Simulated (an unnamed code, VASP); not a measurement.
## Two plane-wave programs on NaCl

The input POSCAR:

```
NaCl
1.0
    0.0000000000      2.8026988303      2.9700199505
    2.8026988303      0.0000000000      2.9700199505
    2.8026988303      2.8026988303      0.0000000000
Na Cl
1 1
Direct
    0.0000000000      0.0000000000      0.0000000000
    0.5000000000      0.5000000000      0.5000000000
```

INCAR.step1

```
SYSTEM = NaCl
  PREC = Accurate
  ENCUT = 520
  ISMEAR = 0
  SIGMA = 0.01
  LREAL = .False.
  LASPH = .True.
  NELM = 100
  NBANDS = 14
  GGA = PE
  ALGO = Normal
  EDIFF = 1E-4
  LWAVE = .True.
  LCHARG = .False.
```

Contents of INCAR.step2:

```
SYSTEM = NaCl
  PREC = Accurate
  ENCUT = 520
  EDIFF = 1E-7
  ISMEAR = 0
  SIGMA = 0.01
  LREAL = .False.
  LASPH = .True.
  NELM = 100
  ALGO = Normal
  ISIF = 2
  LWAVE = .False.
  LCHARG = .False.
  METAGGA = R2SCAN
  LMIXTAU = .True.
  NBANDS = 14
  ISTART = 1
```

KPOINTS

```
Automatic mesh
0
Gamma
  8 8 8
  0 0 0
```

Input for the unnamed code:

```yaml
crystal:
  lattice:
    - [0.0, 2.8026988303, 2.9700199505]
    - [2.8026988303, 0.0, 2.9700199505]
    - [2.8026988303, 2.8026988303, 0.0]
  atoms:
    - { symbol: Na, position: [0.0, 0.0, 0.0] }
    - { symbol: Cl, position: [0.5, 0.5, 0.5] }
kpoints:
  mp_grid: { grid: [8, 8, 8] }
  band_path:
    path:
      - [0.0, 0.0, 0.0]
      - [0.5, 0.0, 0.5]
      - [0.625, 0.25, 0.625]
      - [0.375, 0.375, 0.75]
      - [0.5, 0.5, 0.5]
      - [0.5, 0.25, 0.75]
    npoints: 1
hamiltonian:
  xc: r2scan
scf:
  occupations: { method: fixed }
  n_extra_bands: 4
output:
  forces: true
  stress: true
  eigenvalues: true
```

Change from the starting cell: uniaxial_z strain +6.0%.

Alike in both runs: task single point; functional r2SCAN; k mesh 8 × 8 × 8; no spin polarisation.

|  | VASP | unnamed code |
| --- | --- | --- |
| version | VASP 6.6.1 | unnamed code |
| potentials or method | VASP PAW PBE potentials, release 64 (Na_pv, Cl) | plane waves, PAW |
| plane-wave cutoff (eV) | 520 | 500 |
| occupations | gaussian, width 0.01 eV | fixed |
| valence electrons in the cell | 14 | 16 |

```csv
,VASP,unnamed code,unnamed code less VASP
gap on the k mesh at the Fermi level (eV),5.74,5.72,-0.023
pressure (GPa),-1.4,-1.2,+0.26
"traceless stress, the component that is largest in VASP (GPa)",-1.19,-1.19,-0.005
```

VASP's potentials were made for PBE, not for r2SCAN. VASP's potentials hold 14 valence electrons a cell and the unnamed code's 16, so a difference there can come from the potentials and not from the codes.
